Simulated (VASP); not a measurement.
AlCo: single point with LDA

AlCo:

```
Al Co
1.0
     2.79104    0.00000    0.00000
     0.00000    2.79104    0.00000
     0.00000    0.00000    2.79104
Al Co
1 1
Direct
  0.00000 0.00000 0.00000
  0.50000 0.50000 0.50000
```

```yaml
Program: VASP 6.6.1
Task: single point
Functional: LDA
Potentials_or_basis: VASP PAW LDA potentials, release 64 (Al, Co)
Cutoff: 600 eV
k_mesh: 8 × 8 × 8, shifted
Occupations: fermi-dirac, width 0.1 eV
Spin: collinear spin, ferromagnetic start
Starting_moments: "[0.0, 2.5] μB"
```

```yaml
Pressure: 1.3 GPa
Band_gap_on_the_k_mesh: zero (filled and empty bands overlap)
Net_moment: 0.00 μB per cell
Valence_electrons_inside_the_program's_atomic_spheres: Al 0.87; Co 8.60
```

Levels at points of the mesh, in eV from the Fermi level:
Spin up:
| k point | band 4 | band 5 | band 6 | band 7 | band 8 | band 9 |
| --- | --- | --- | --- | --- | --- | --- |
| (0.06, 0.06, 0.06) | -0.95 | -0.92 | -0.92 | 5.56 | 5.56 | 6.12 |
Spin down:
| k point | band 3 | band 4 | band 5 | band 6 | band 7 | band 8 | band 9 | band 10 |
| --- | --- | --- | --- | --- | --- | --- | --- | --- |
| (0.06, 0.06, 0.06) | -3.21 | -0.95 | -0.92 | -0.92 | 5.56 | 5.56 | 6.12 | 10.19 |

Run time: 7.1 s on 1 thread of Intel Xeon 8481C, on a shared host, peak memory 0.14 GiB.

Caveat: the moments typed at the start vanished in this run.
